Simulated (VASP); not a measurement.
# RbSrCl3 in VASP: a series of runs

The runs below take RbSrCl3 through single point, with LDA.

Program: VASP 6.6.1. These are calculated values, not measurements. Logs are shortened: lines on timing, memory, paths and dates and some standing lists are left out, and cuts for length are marked.

**1. The cell of the first run**

Symmetry: Pm-3m, No. 221, cubic system. The conventional cell has a = 5.867 Å, b = 5.867 Å, c = 5.867 Å, α = 90.00°, β = 90.00°, γ = 90.00°. Within 5.4 Å of Rb (site symmetry m-3m) lie 12 Cl at 4.15 Å and 8 Sr at 5.08 Å. Within 3.9 Å of Sr (site symmetry m-3m) lie 6 Cl at 2.93 Å. Within 3.9 Å of Cl (site symmetry 4/mmm) lie 2 Sr at 2.93 Å.

**2. Single point, LDA (strain +0.030 along x and y, +0.030 along z)**

Contents of INCAR:

```
SYSTEM = RbSrCl3
ALGO     = Normal         ! electronic algorithm
EDIFF    = 1E-6           ! SCF threshold, eV
ENCUT    = 500            ! plane-wave cutoff, eV
GGA      = CA             ! functional
GGA_COMPAT= .FALSE.      
ISIF     = 2              ! what is computed and relaxed
ISMEAR   = 0              ! smearing method
LASPH    = .TRUE.         ! aspherical terms in the spheres
LCHARG   = .TRUE.         ! write CHGCAR
LELF     = .TRUE.         ! ELF
LREAL    = .FALSE.        ! projectors in reciprocal space
LVHAR    = .TRUE.       
LWAVE    = .FALSE.        ! write WAVECAR
NBANDS   = 28             ! bands
NELM     = 120            ! most SCF steps
PREC     = Accurate       ! precision mode
SIGMA    = 0.05           ! smearing width, eV
```

Contents of KPOINTS:

```
k-points
0
G
  4 4 4
  0 0 0
```

Contents of POSCAR:

```
RbSrCl3
1.0
    5.8671931200      0.0000000000      0.0000000000
    0.0000000000      5.8671931200      0.0000000000
    0.0000000000      0.0000000000      5.8671931200
Rb Sr Cl
1 1 3
Direct
    0.5000000000      0.5000000000      0.5000000000
    0.0000000000      0.0000000000      0.0000000000
    0.5000000000      0.0000000000      0.0000000000
    0.0000000000      0.5000000000      0.0000000000
    0.0000000000      0.0000000000      0.5000000000
```

Potentials or basis: VASP PAW LDA potentials, release 64 (Rb_sv, Sr_sv, Cl).

Launch:

```sh
cat potpaw_LDA.64/Rb_sv/POTCAR potpaw_LDA.64/Sr_sv/POTCAR potpaw_LDA.64/Cl/POTCAR > POTCAR
mpirun -np 1 vasp_std > vasp.out
```

OUTCAR:

```text
SYSTEM = RbSrCl3
   EDIFF = 1E-6
   ENCUT = 500
   GGA = CA
   ISIF = 2
   ISMEAR = 0
   LASPH = .TRUE.
   LREAL = .FALSE.
   NELM = 120
   PREC = Accurate

 ion  position               nearest neighbor table
   1  0.500  0.500  0.500-   3 4.15   4 4.15   5 4.15   3 4.15   4 4.15   3 4.15   5 4.15   3 4.15
                             4 4.15   5 4.15   4 4.15   5 4.15   2 5.08   2 5.08   2 5.08   2 5.08
   2  0.000  0.000  0.000-   3 2.93   4 2.93   5 2.93   5 2.93   4 2.93   3 2.93   1 5.08   1 5.08
                             1 5.08   1 5.08   1 5.08   1 5.08   1 5.08   1 5.08
   3  0.500  0.000  0.000-   2 2.93   2 2.93   1 4.15   1 4.15   1 4.15   1 4.15
   4  0.000  0.500  0.000-   2 2.93   2 2.93   1 4.15   1 4.15   1 4.15   1 4.15
   5  0.000  0.000  0.500-   2 2.93   2 2.93   1 4.15   1 4.15   1 4.15   1 4.15

  LATTYP: Found a simple cubic cell.
 ALAT       =     5.8671931200

  Lattice vectors:

 A1 = (   5.8671931200,   0.0000000000,   0.0000000000)
 A2 = (   0.0000000000,   5.8671931200,   0.0000000000)
 A3 = (   0.0000000000,   0.0000000000,   5.8671931200)

Analysis of symmetry for initial positions (statically):
=====================================================================
 Subroutine PRICEL returns:
 Original cell was already a primitive cell.

 Routine SETGRP: Setting up the symmetry group for a
 simple cubic supercell.

 Subroutine GETGRP returns: Found 48 space group operations
 (whereof 48 operations were pure point group operations)
 out of a pool of 48 trial point group operations.

The static configuration has the point symmetry O_h .

Analysis of symmetry for dynamics (positions and initial velocities):
=====================================================================
 Subroutine PRICEL returns:
 Original cell was already a primitive cell.

 Routine SETGRP: Setting up the symmetry group for a
 simple cubic supercell.

 Subroutine GETGRP returns: Found 48 space group operations
 (whereof 48 operations were pure point group operations)
 out of a pool of 48 trial point group operations.

The dynamic configuration has the point symmetry O_h .

 Subroutine INISYM returns: Found 48 space group operations
 (whereof 48 operations are pure point group operations),
 and found     1 'primitive' translations

----------------------------------------------------------------------------------------

                                     Primitive cell

[... 82 lines left out ...]
   LREAL  =      F    real-space projection
   EDIFFG = 0.1E-04   stopping-criterion for IOM
   NSW    =      0    number of steps for IOM
   IBRION =     -1    ionic relax: 0-MD 1-quasi-New 2-CG
   NFREE  =      0    steps in history (QN), initial steepest desc. (CG)
   ISIF   =      2    stress and relaxation
   ISYM   =      2    0-nonsym 1-usesym 2-fastsym
   POTIM  = 0.5000    time-step for ionic-motion
   TEBEG  =    0.0;   TEEND  =   0.0 temperature during run
   PSTRESS=    0.0 pullay stress
   NELECT =      40.0000    total number of electrons
   NUPDOWN=      -1.0000    fix difference up-down
   EMIN   =  10.00;   EMAX   =-10.00  energy-range for DOS
   EFERMI =   0.00;   METHOD = LEGACY
   ISMEAR =     0;   SIGMA  =   0.05  broadening in eV -4-tet -1-fermi 0-gaus
   EFERMI_NEDOS =   21; number of points for ismear=-14 and -15
   IALGO  =     38    algorithm
   IMIX   =      4    mixing-type and parameters
     AMIX     =   0.40;   BMIX     =  1.00
     AMIX_MAG =   1.60;   BMIX_MAG =  1.00
  volume/ion in A,a.u.               =      40.39       272.59
  Fermi-wavevector in a.u.,A,eV,Ry     =   0.954255  1.803280 12.389501  0.910603
  Thomas-Fermi vector in A             =   2.082985
   LORBIT       =      0    0 simple, 1 ext, 2 COOP (PROOUT), +10 PAW based schemes
   GGA     = CA    functional components
   LHFCALC =     F    Hartree Fock is set to
   AEXX    =    0.0000 exact exchange contribution
   IVDW    =     0    specifies the selected vdW correction
   LEPSILON=     F    determine dielectric tensor
   LRPA    =     F    only Hartree local field effects (RPA)
 non-spin polarized calculation
 Gauss-broadening in eV      SIGMA  =   0.05
  energy-cutoff  :      500.00
  volume of cell :      201.97
 maximum number of plane-waves:      5142
 NGX is ok and might be reduce to    48

 number of electron      39.9999993 magnetization

 Free energy of the ion-electron system (eV)
  ---------------------------------------------------
  ext. energy  EPLUGINS =         0.00000000
  ---------------------------------------------------
  free energy    TOTEN  =       -20.40685650 eV

  energy without entropy =      -20.40685650  energy(sigma->0) =      -20.40685650

 E-fermi :  -1.9387     XC(G=0):  -7.3409

 val. band max:       -2.2307859579   @ k =   0.5000   0.5000   0.5000
 cond. band min:       1.8164530794   @ k =   0.0000   0.0000   0.0000
 fundamental gap:      4.0472390373
 Fermi energy:        -1.9387024397

 k-point     1 :       0.0000    0.0000    0.0000
  band No.  band energies     occupation
      1     -34.7008      2.00000
      2     -27.2294      2.00000
      3     -16.8510      2.00000
      4     -16.8510      2.00000
      5     -16.8510      2.00000
      6     -14.5452      2.00000
[... 299 lines left out ...]
     27       5.4363      0.00000
     28       6.7637      0.00000

------------------------ aborting loop because EDIFF is reached ----------------------------------------

  FORCE on cell =-STRESS in cart. coord.  units (eV):
  Direction    XX          YY          ZZ          XY          YZ          ZX
  --------------------------------------------------------------------------------------
  -------------------------------------------------------------------------------------
  Total       -4.1965151     -4.1965151     -4.1965151      0.0000000      0.0000000     -0.0000000
  in kB      -33.2895729    -33.2895729    -33.2895729      0.0000000      0.0000000     -0.0000000
  external PRESSURE =     -33.2895729 kB  Pullay stress =       0.0000000 kB

 VOLUME and BASIS-vectors are now :
 -----------------------------------------------------------------------------
  energy-cutoff  :      500.00
  volume of cell :      201.97
      direct lattice vectors                 reciprocal lattice vectors
     5.867193120  0.000000000  0.000000000     0.170439251  0.000000000  0.000000000
     0.000000000  5.867193120  0.000000000     0.000000000  0.170439251  0.000000000
     0.000000000  0.000000000  5.867193120     0.000000000  0.000000000  0.170439251

 POSITION                                       TOTAL-FORCE (eV/Angst)
 -----------------------------------------------------------------------------------
      2.93360      2.93360      2.93360         0.000000      0.000000      0.000000
      0.00000      0.00000      0.00000         0.000000      0.000000      0.000000
      2.93360      0.00000      0.00000         0.000000      0.000000      0.000000
      0.00000      2.93360      0.00000         0.000000      0.000000      0.000000
      0.00000      0.00000      2.93360         0.000000      0.000000      0.000000
 -----------------------------------------------------------------------------------
    total drift:                                0.000000     -0.000000      0.000000

  FREE ENERGIE OF THE ION-ELECTRON SYSTEM (eV)
  ---------------------------------------------------
  free  energy   TOTEN  =       -20.4068565008 eV

  energy  without entropy=      -20.4068565008  energy(sigma->0) =      -20.40685650
```

OSZICAR:

```text
N       E                     dE             d eps       ncg     rms          rms(c)
DAV:   1     0.262225999816E+03    0.26223E+03   -0.16851E+04   560   0.117E+03
DAV:   2     0.382764914921E+01   -0.25840E+03   -0.25158E+03   712   0.237E+02
DAV:   3    -0.205839734323E+02   -0.24412E+02   -0.24342E+02   768   0.741E+01
DAV:   4    -0.213404173931E+02   -0.75644E+00   -0.75519E+00   924   0.112E+01
DAV:   5    -0.213548637591E+02   -0.14446E-01   -0.14445E-01   772   0.132E+00    0.145E+01
DAV:   6    -0.205719891481E+02    0.78287E+00   -0.15787E+00   664   0.472E+00    0.990E+00
DAV:   7    -0.204333683159E+02    0.13862E+00   -0.64444E-01   780   0.324E+00    0.223E+00
DAV:   8    -0.204116740932E+02    0.21694E-01   -0.95454E-02   728   0.126E+00    0.378E-01
DAV:   9    -0.204082755051E+02    0.33986E-02   -0.66901E-03   760   0.346E-01    0.169E-01
DAV:  10    -0.204068612992E+02    0.14142E-02   -0.32273E-03   808   0.239E-01    0.787E-02
DAV:  11    -0.204068519133E+02    0.93859E-05   -0.23815E-04   792   0.625E-02    0.343E-02
DAV:  12    -0.204068560228E+02   -0.41096E-05   -0.18005E-05   832   0.176E-02    0.694E-03
DAV:  13    -0.204068565008E+02   -0.47793E-06   -0.17969E-06   628   0.616E-03
   1 F= -.20406857E+02 E0= -.20406857E+02  d E =-.414399E-17
```

Wall time 47 s (1 thread of Intel Xeon (Emerald Rapids), shared host); peak memory 0.28 GiB.

What came out:

| Property | Result |
| --- | --- |
| Free energy | -20.4069 eV |
| Pressure | -3.3 GPa |
| Band gap on the k mesh | 4.05 eV (least direct gap 4.27 eV) |

Caveat: the cell differs from its parent crystal (strain +0.030 along x and y, +0.030 along z); the cell stands under tension. A k mesh can miss the band edges.

(Continued in part 2 of 2.)
